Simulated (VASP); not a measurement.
# MoS2 in VASP: further runs

Runs on MoS2. Level: HSE06. Tasks: single point.

Everything below comes from runs of VASP 6.6.1. Logs are shortened: lines on timing, memory, paths and dates and some standing lists are left out, and cuts for length are marked.

### Step 1. The cell of the first run

The cell holds a slab with vacuum, 3 atoms: a = 3.279 Å, b = 3.279 Å, c = 30.573 Å, α = 90.00°, β = 90.00°, γ = 120.00°.

### Step 2. Single point, HSE06 (strain +3.0%)

Input file POSCAR:

```
MoS2
1.0
    3.2793860102      0.0000000000      0.0000000000
   -1.6396930051      2.8400315937      0.0000000000
    0.0000000000      0.0000000000     30.5725179208
Mo S
1 2
Direct
    0.3333333333      0.6666666667      0.2943820337
    0.6666666667      0.3333333333      0.3442166370
    0.6666666667      0.3333333333      0.2445474304
```

Input file INCAR.step1:

```
ALGO = Normal
DIPOL = 0.5 0.5 0.294
EDIFF = 1E-5
ENCUT = 400
GGA = PE
GGA_COMPAT = False
IDIPOL = 3
ISIF = 2
ISMEAR = 0
LASPH = True
LCHARG = False
LDIPOL = True
LREAL = False
LWAVE = True
NBANDS = 20
NELM = 120
NELMDL = -8
PREC = Accurate
SIGMA = 0.01
```

Input file INCAR.step2:

```
ALGO = Normal
DIPOL = 0.5 0.5 0.294
EDIFF = 1E-6
ENCUT = 400
GGA = PE
GGA_COMPAT = False
HFSCREEN = 0.2079
IDIPOL = 3
ISIF = 2
ISMEAR = 0
ISTART = 1
LASPH = True
LCHARG = False
LDIPOL = True
LHFCALC = True
LREAL = False
LWAVE = False
NBANDS = 20
NELM = 120
PREC = Accurate
PRECFOCK = Normal
SIGMA = 0.01
```

Input file KPOINTS:

```
k-points
0
Gamma
  6 6 1
```

Potentials or basis: VASP PAW PBE potentials, release 64 (Mo_sv, S).

Launch:

```bash
> cat potpaw_PBE.64/Mo_sv/POTCAR potpaw_PBE.64/S/POTCAR > POTCAR
> cp INCAR.step1 INCAR
> mpirun -np 1 vasp_std > vasp.out
> cp INCAR.step2 INCAR
> mpirun -np 1 vasp_std > vasp.out
```

OUTCAR:

```text
EDIFF = 1E-6
   ENCUT = 400
   GGA = PE
   HFSCREEN = 0.2079
   ISIF = 2
   ISMEAR = 0
   ISTART = 1
   LASPH = True
   LHFCALC = True
   LREAL = False
   NELM = 120
   PREC = Accurate
   PRECFOCK = Normal

 ion  position               nearest neighbor table
   1  0.333  0.667  0.294-   2 2.43   3 2.43   2 2.43   3 2.43   2 2.43   3 2.43
   2  0.667  0.333  0.344-   1 2.43   1 2.43   1 2.43
   3  0.667  0.333  0.245-   1 2.43   1 2.43   1 2.43

  LATTYP: Found a hexagonal cell.
 ALAT       =     3.2793860102
 C/A-ratio  =     9.3226347328

  Lattice vectors:

 A1 = (   3.2793860102,   0.0000000000,   0.0000000000)
 A2 = (  -1.6396930051,   2.8400315937,   0.0000000000)
 A3 = (   0.0000000000,   0.0000000000,  30.5725179208)

Analysis of symmetry for initial positions (statically):
=====================================================================
 Subroutine PRICEL returns:
 Original cell was already a primitive cell.

 Routine SETGRP: Setting up the symmetry group for a
 hexagonal supercell.

 Subroutine GETGRP returns: Found 12 space group operations
 (whereof  6 operations were pure point group operations)
 out of a pool of 24 trial point group operations.

The static configuration has the point symmetry C_3v.
 The point group associated with its full space group is D_3h.

Analysis of symmetry for dynamics (positions and initial velocities):
=====================================================================
 Subroutine PRICEL returns:
 Original cell was already a primitive cell.

 Routine SETGRP: Setting up the symmetry group for a
 hexagonal supercell.

 Subroutine GETGRP returns: Found 12 space group operations
 (whereof  6 operations were pure point group operations)
 out of a pool of 24 trial point group operations.

The dynamic configuration has the point symmetry C_3v.
 The point group associated with its full space group is D_3h.

 Subroutine INISYM returns: Found 12 space group operations
 (whereof  6 operations are pure point group operations),
 and found     1 'primitive' translations

----------------------------------------------------------------------------------------

                                     Primitive cell

  volume of cell :     284.7390

  direct lattice vectors                    reciprocal lattice vectors
     3.279386010  0.000000000  0.000000000     0.304935130  0.176054380  0.000000000
    -1.639693005  2.840031594  0.000000000     0.000000000  0.352108759  0.000000000
     0.000000000  0.000000000 30.572517921     0.000000000  0.000000000  0.032709115

  length of vectors
     3.279386010  3.279386010 30.572517921     0.352108759  0.352108759  0.032709115

  position of ions in fractional coordinates (direct lattice)
     0.333333333  0.666666667  0.294382034
     0.666666667  0.333333333  0.344216637
     0.666666667  0.333333333  0.244547430

  ion indices of the primitive-cell ions
   primitive index   ion index
                 1           1
                 2           2
                 3           3

----------------------------------------------------------------------------------------

 KPOINTS: k-points

Automatic generation of k-mesh.
 Grid dimensions read from file:
 generate k-points for:    6    6    1

 Generating k-lattice:

  Cartesian coordinates                     Fractional coordinates (reciprocal lattice)
     0.050822522  0.029342397  0.000000000     0.166666667  0.000000000  0.000000000
     0.000000000  0.058684793  0.000000000     0.000000000  0.166666667  0.000000000
     0.000000000  0.000000000  0.032709115     0.000000000  0.000000000  1.000000000

  Length of vectors
     0.058684793  0.058684793  0.032709115

  Shift w.r.t. Gamma in fractional coordinates (k-lattice)
     0.000000000  0.000000000  0.000000000

 Subroutine IBZKPT returns following result:
 ===========================================

 Found      7 irreducible k-points:

 Following reciprocal coordinates:
            Coordinates               Weight
  0.000000  0.000000  0.000000      1.000000
  0.166667  0.000000  0.000000      6.000000
  0.333333  0.000000  0.000000      6.000000
  0.500000  0.000000  0.000000      3.000000
  0.166667  0.166667  0.000000      6.000000
  0.333333  0.166667  0.000000     12.000000
  0.333333  0.333333  0.000000      2.000000
   k-points           NKPTS =      7   k-points in BZ     NKDIM =     36   number of bands    NBANDS=     20
   number of dos      NEDOS =    301   number of ions     NIONS =      3
   total plane-waves  NPLWV = 115200
   dimension x,y,z NGX =    24 NGY =   24 NGZ =  200
   dimension x,y,z NGXF=    48 NGYF=   48 NGZF=  400
   ions per type =               1   2
   NGX,Y,Z   is equivalent  to a cutoff of  12.17, 12.17, 10.88 a.u.
   NGXF,Y,Z  is equivalent  to a cutoff of  24.33, 24.33, 21.75 a.u.
 SYSTEM =  unknown system
   PREC   = accura    normal or accurate (medium, high low for compatibility)
   ISTART =      1    job   : 0-new  1-cont  2-samecut
   ICHARG =      0    charge: 1-file 2-atom 10-const
   ISPIN  =      1    spin polarized calculation?
   LNONCOLLINEAR =      F non collinear calculations
   LSORBIT =      F    spin-orbit coupling
   LASPH  =      T    aspherical Exc in radial PAW
   ENCUT  =  400.0 eV  29.40 Ry    5.42 a.u.   5.35  5.35 49.86*2*pi/ulx,y,z
   NELM   =    120;   NELMIN=  2; NELMDL=  0     # of ELM steps
   EDIFF  = 0.1E-05   stopping-criterion for ELM
   LREAL  =      F    real-space projection
   EDIFFG = 0.1E-04   stopping-criterion for IOM
   NSW    =      0    number of steps for IOM
   IBRION =     -1    ionic relax: 0-MD 1-quasi-New 2-CG
   NFREE  =      0    steps in history (QN), initial steepest desc. (CG)
   ISIF   =      2    stress and relaxation
   ISYM   =      3    0-nonsym 1-usesym 2-fastsym
   POTIM  = 0.5000    time-step for ionic-motion
   TEBEG  =    0.0;   TEEND  =   0.0 temperature during run
   PSTRESS=    0.0 pullay stress
   NELECT =      26.0000    total number of electrons
   NUPDOWN=      -1.0000    fix difference up-down
   EMIN   =  10.00;   EMAX   =-10.00  energy-range for DOS
   EFERMI =   0.00;   METHOD = LEGACY
   ISMEAR =     0;   SIGMA  =   0.01  broadening in eV -4-tet -1-fermi 0-gaus
   EFERMI_NEDOS =   21; number of points for ismear=-14 and -15
   IALGO  =     38    algorithm
   IMIX   =      1    mixing-type and parameters
     AMIX     =   0.40;   BMIX     =  1.00
     AMIX_MAG =   1.60;   BMIX_MAG =  1.00
  volume/ion in A,a.u.               =      94.91       640.50
  Fermi-wavevector in a.u.,A,eV,Ry     =   0.737197  1.393101  7.394217  0.543460
  Thomas-Fermi vector in A             =   1.830820
   LORBIT       =      0    0 simple, 1 ext, 2 COOP (PROOUT), +10 PAW based schemes
   GGA     = PE    functional components
   LHFCALC =     T    Hartree Fock is set to
   PRECFOCK=normal    Normal, Fast or Accurate (Low or Medium for compatibility)
   ENCUT4O =  -1.0   cutoff for four orbital integrals eV
   NKREDX  =     1    reduce k-point grid by
   NKREDY  =     1    reduce k-point grid by
   NKREDZ  =     1    reduce k-point grid by
   AEXX    =    0.2500 exact exchange contribution
   HFSCREEN=    0.2079 screening length (either q_TF or 0.3 A-1)
   HFSCREENC=   0.2079 screening length for correlation (either q_TF or 0.3 A-1)
   ENCUTFOCK=  -1.0 apply spherical cutoff to Coloumb kernel
   IVDW    =     0    specifies the selected vdW correction
   LEPSILON=     F    determine dielectric tensor
   LRPA    =     F    only Hartree local field effects (RPA)
 non-spin polarized calculation
 Gauss-broadening in eV      SIGMA  =   0.01
  energy-cutoff  :      400.00
  volume of cell :      284.74
 maximum number of plane-waves:      5235
 NGX is ok and might be reduce to    24
  NGX = 18; NGY = 18; NGZ =160

 dipolmoment           0.000000      0.000000     -0.000000 electrons x Angstroem

 number of electron      26.0000001 magnetization

 dipolmoment           0.000000      0.000000      0.000005 electrons x Angstroem

 Free energy of the ion-electron system (eV)
  ---------------------------------------------------
  ext. energy  EPLUGINS =         0.00000000
  ---------------------------------------------------
  free energy    TOTEN  =       -26.01638358 eV

  energy without entropy =      -26.01638358  energy(sigma->0) =      -26.01638358

 E-fermi :  -3.5880     XC(G=0):  -1.9939

 val. band max:       -3.7252800533   @ k =   0.0000   0.0000   0.0000
 cond. band min:      -2.3336430119   @ k =   0.3333   0.3333   0.0000
 fundamental gap:      1.3916370414
 Fermi energy:        -3.5879837675

 k-point     1 :       0.0000    0.0000    0.0000
  band No.  band energies     occupation
      1     -69.0111      2.00000
      2     -41.6685      2.00000
      3     -41.5396      2.00000
      4     -41.5396      2.00000
      5     -19.4777      2.00000
      6     -17.9547      2.00000
[... 12 lines left out ...]
     19       2.2646      0.00000
     20       2.5057      0.00000

 k-point     2 :       0.1667    0.0000    0.0000
  band No.  band energies     occupation
      1     -69.0033      2.00000
      2     -41.6519      2.00000
      3     -41.6272      2.00000
      4     -41.5598      2.00000
      5     -19.0937      2.00000
      6     -17.8168      2.00000
[... 12 lines left out ...]
     19       2.7736      0.00000
     20       3.0694      0.00000

 k-point     3 :       0.3333    0.0000    0.0000
  band No.  band energies     occupation
      1     -68.9876      2.00000
      2     -41.7992      2.00000
      3     -41.6184      2.00000
      4     -41.6002      2.00000
      5     -18.2235      2.00000
      6     -17.5080      2.00000
[... 12 lines left out ...]
     19       4.1302      0.00000
     20       4.5772      0.00000

 k-point     4 :       0.5000    0.0000    0.0000
  band No.  band energies     occupation
      1     -68.9797      2.00000
      2     -41.8840      2.00000
      3     -41.6204      2.00000
      4     -41.6014      2.00000
      5     -17.7104      2.00000
      6     -17.3321      2.00000
[... 12 lines left out ...]
     19       4.8211      0.00000
     20       5.1109      0.00000

 k-point     5 :       0.1667    0.1667    0.0000
  band No.  band energies     occupation
      1     -68.9915      2.00000
      2     -41.7403      2.00000
      3     -41.6269      2.00000
      4     -41.6066      2.00000
      5     -18.4594      2.00000
      6     -17.5870      2.00000
[... 12 lines left out ...]
     19       3.7344      0.00000
     20       4.0943      0.00000

 k-point     6 :       0.3333    0.1667    0.0000
  band No.  band energies     occupation
      1     -68.9797      2.00000
      2     -41.8401      2.00000
      3     -41.6648      2.00000
      4     -41.6016      2.00000
      5     -17.7259      2.00000
      6     -17.3171      2.00000
[... 12 lines left out ...]
     19       5.3437      0.00000
     20       5.3472      0.00000

 k-point     7 :       0.3333    0.3333    0.0000
  band No.  band energies     occupation
      1     -68.9758      2.00000
      2     -41.7921      2.00000
      3     -41.7655      2.00000
      4     -41.5933      2.00000
      5     -17.4666      2.00000
      6     -17.2005      2.00000
[... 12 lines left out ...]
     19       4.6155      0.00000
     20       6.3974      0.00000

------------------------ aborting loop because EDIFF is reached ----------------------------------------

 vacuum level on the upper side and lower side of the slab       (xc-potential included)         0.001         0.001

  FORCE on cell =-STRESS in cart. coord.  units (eV):
  Direction    XX          YY          ZZ          XY          YZ          ZX
  --------------------------------------------------------------------------------------
  -------------------------------------------------------------------------------------
  Total       -4.2332036     -4.2332036     -1.0918156      0.0000000      0.0000000      0.0000000
  in kB      -23.8195097    -23.8195097     -6.1434591      0.0000000      0.0000000      0.0000000
  external PRESSURE =     -17.9274928 kB  Pullay stress =       0.0000000 kB

 VOLUME and BASIS-vectors are now :
 -----------------------------------------------------------------------------
  energy-cutoff  :      400.00
  volume of cell :      284.74
      direct lattice vectors                 reciprocal lattice vectors
     3.279386010  0.000000000  0.000000000     0.304935130  0.176054380  0.000000000
    -1.639693005  2.840031594  0.000000000     0.000000000  0.352108759  0.000000000
     0.000000000  0.000000000 30.572517921     0.000000000  0.000000000  0.032709115

 POSITION                                       TOTAL-FORCE (eV/Angst)
 -----------------------------------------------------------------------------------
     -0.00000      1.89335      9.00000        -0.000000      0.000000     -0.000000
      1.63969      0.94668     10.52357         0.000000     -0.000000     -0.317660
      1.63969      0.94668      7.47643        -0.000000     -0.000000      0.317660
 -----------------------------------------------------------------------------------
    total drift:                               -0.000000      0.000000     -0.000066

  FREE ENERGIE OF THE ION-ELECTRON SYSTEM (eV)
  ---------------------------------------------------
  free  energy   TOTEN  =       -26.0163835820 eV

  energy  without entropy=      -26.0163835820  energy(sigma->0) =      -26.01638358

 vacuum level on the upper side and lower side of the slab         2.426         2.426
```

Wall time 30 min (1 thread of Intel Xeon Platinum 8375C at 2.90GHz (Ice Lake), shared host); peak memory 0.46 GiB.

Results:

- Free energy: -26.0164 eV
- Largest force: 0.318 eV/Å
- Band gap on the k mesh: 1.39 eV (least direct gap 1.75 eV)

Forces on the atoms (eV/Å):
```
Mo   0.000  0.000  0.000
S    0.000  0.000 -0.318
S    0.000  0.000  0.318
```

Caveat: the cell differs from its parent crystal (strain +3.0%); the PAW data sets were made with another functional, which shifts forces and pressure a little.

### Step 3. Single point, HSE06 (strain +4.0%)

Input file POSCAR:

```
MoS2
1.0
    3.3112247093      0.0000000000      0.0000000000
   -1.6556123546      2.8676047159      0.0000000000
    0.0000000000      0.0000000000     30.5725179208
Mo S
1 2
Direct
    0.3333333333      0.6666666667      0.2943820337
    0.6666666667      0.3333333333      0.3439269610
    0.6666666667      0.3333333333      0.2448371064
```

Input file INCAR.step1:

```
SYSTEM = MoS2
ALGO     = Normal         ! electronic algorithm
DIPOL    = 0.5 0.5 0.294
EDIFF    = 1E-5           ! SCF threshold, eV
ENCUT    = 400            ! plane-wave cutoff, eV
GGA      = PE             ! functional
GGA_COMPAT= .FALSE.      
IDIPOL   = 3            
ISIF     = 2              ! what is computed and relaxed
ISMEAR   = 0              ! smearing method
LASPH    = .TRUE.         ! aspherical terms in the spheres
LDIPOL   = .TRUE.       
LREAL    = .FALSE.        ! projectors in reciprocal space
LWAVE    = .TRUE.         ! write WAVECAR
NBANDS   = 20             ! bands
NELM     = 120            ! most SCF steps
NELMDL   = -8           
PREC     = Accurate       ! precision mode
SIGMA    = 0.01           ! smearing width, eV
```

Input file INCAR.step2:

```
SYSTEM = MoS2
ALGO     = Normal         ! electronic algorithm
DIPOL    = 0.5 0.5 0.294
EDIFF    = 1E-6           ! SCF threshold, eV
ENCUT    = 400            ! plane-wave cutoff, eV
GGA      = PE             ! functional
GGA_COMPAT= .FALSE.      
HFSCREEN = 0.2079         ! screening, 1/A
IDIPOL   = 3            
ISIF     = 2              ! what is computed and relaxed
ISMEAR   = 0              ! smearing method
ISTART   = 1            
LASPH    = .TRUE.         ! aspherical terms in the spheres
LCHARG   = .TRUE.         ! write CHGCAR
LDIPOL   = .TRUE.       
LELF     = .TRUE.         ! ELF
LHFCALC  = .TRUE.         ! exact exchange
LREAL    = .FALSE.        ! projectors in reciprocal space
LVACPOTAV= .TRUE.       
LVHAR    = .TRUE.       
LWAVE    = .FALSE.        ! write WAVECAR
NBANDS   = 20             ! bands
NELM     = 120            ! most SCF steps
PREC     = Accurate       ! precision mode
PRECFOCK = Normal       
SIGMA    = 0.01           ! smearing width, eV
```

Input file KPOINTS:

```
k-points
0
G
  6 6 1
  0 0 0
```

Potentials or basis: VASP PAW PBE potentials, release 64 (Mo_sv, S).

Launch:

```bash
> cat potpaw_PBE.64/Mo_sv/POTCAR potpaw_PBE.64/S/POTCAR > POTCAR
> cp INCAR.step1 INCAR
> mpirun -np 1 vasp_std > vasp.out
> cp INCAR.step2 INCAR
> mpirun -np 1 vasp_std > vasp.out
```

Run time: 31 min. Hardware: 1 thread of Intel Xeon Platinum 8375C at 2.90GHz (Ice Lake), shared host; peak memory 0.46 GiB.

The run converged. Its results:

```yaml
Free_energy: -25.9342 eV
Largest_force: 0.312 eV/Å
Band_gap_on_the_k_mesh: 1.18 eV (least direct gap 1.65 eV)
```

Forces in eV/Å, atoms in the order of the input:
```
Mo   0.000  0.000  0.000
S    0.000  0.000 -0.312
S    0.000  0.000  0.312
```

Levels at points of the mesh, in eV from the valence-band top:
```tsv
k point	band 9	band 10	band 11	band 12	band 13	band 14	band 15	band 16	band 17	band 18
(0.00, 0.00, 0.00)	-3.68	-2.37	-2.37	-1.97	0.00	2.83	2.83	3.18	3.18	5.62
(0.50, 0.00, 0.00)	-4.87	-4.03	-2.21	-1.95	-1.04	2.06	2.57	4.21	4.66	6.58
```

Caveat: the cell differs from its parent crystal (strain +4.0%); the PAW data sets were made with another functional, which shifts forces and pressure a little.
